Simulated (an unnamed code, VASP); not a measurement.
# Si: VASP beside the unnamed code

File INCAR:

```
PREC = Accurate
ENCUT = 520
EDIFF = 1E-6
ISMEAR = 0
SIGMA = 0.1
LREAL = False
LASPH = True
NELM = 60
ALGO = Normal
ISIF = 2
LWAVE = False
LCHARG = True
LDIPOL = True
IDIPOL = 3
DIPOL = 0.5 0.5 0.500
GGA = CA
LELF = True
LVHAR = True
LVACPOTAV = True
NBANDS = 11
```

KPOINTS

```
Automatic mesh
0
Gamma
  15 15 1
```

POSCAR

```
Si
1.0
    3.5850000000      0.0000000000      0.0000000000
   -1.7925000000      3.1047010726      0.0000000000
    0.0000000000      0.0000000000     28.0000000000
Si
2
Direct
    0.3333333333      0.6666666667      0.5076607143
    0.6666666667      0.3333333333      0.4923392857
```

Input for the unnamed code:

```yaml
crystal:
  lattice:
    - [3.585, 0.0, 0.0]
    - [-1.7925, 3.1047010726, 0.0]
    - [0.0, 0.0, 28.0]
  atoms:
    - { symbol: Si, position: [0.3333333333, 0.6666666667, 0.5076607143] }
    - { symbol: Si, position: [0.6666666667, 0.3333333333, 0.4923392857] }
  periodic: [true, true, false]
basis:
  ecutwfc: 420
kpoints:
  mp_grid: { grid: [15, 15, 1] }
hamiltonian:
  xc: lda
  pseudopotentials: { kind: paw, paw: { folder: soft_1 } }
scf:
  occupations: { method: gaussian, width: 0.1 }
output:
  forces: true
  stress: true
  eigenvalues: true
```

Alike in both runs: task single point; functional LDA; k mesh 15 × 15 × 1; occupations gaussian, width 0.1 eV; no spin polarisation.

|  | VASP | unnamed code |
| --- | --- | --- |
| version | VASP 6.6.1 | unnamed code |
| potentials or method | VASP PAW LDA potentials, release 64 (Si), cutoff 520 eV | scalar-relativistic, plane waves, PAW |
| valence electrons in the cell | 8 | 8 |

```csv
,VASP,unnamed code,unnamed code less VASP
gap on the k mesh at the Fermi level (eV),none,none,-
rms of the force components (eV/Å),0.498,0.499,+0.0014
"work function, face that differs most (eV)",4.62,4.61,-0.012
```

LDA's correlation is that of Perdew and Zunger in VASP and of Perdew and Wang (1992) in the unnamed code. Atom by atom the forces differ by 0.001 eV/Å (rms over components). A gap of «none» marks a metal or a gap that the smearing closes.

Run times:

|  | VASP | unnamed code |
| --- | --- | --- |
| wall time | not given | 5.1 s |
| run on | 1 core | 1 thread |
| processor | Intel Xeon Platinum 8559C (Emerald Rapids) | Arm Neoverse V1 |
| launch command | `mpirun -np 1 vasp_std > vasp.out` | `dft run input.yaml --threads 1 --pin off --max-ram 3072MiB --backend cpu --events-out ev --progress --plain --runs-dir out` |

Each run was timed once on a shared host, so it is rough. A time includes anything else that the run computed. The unnamed code was a development build.
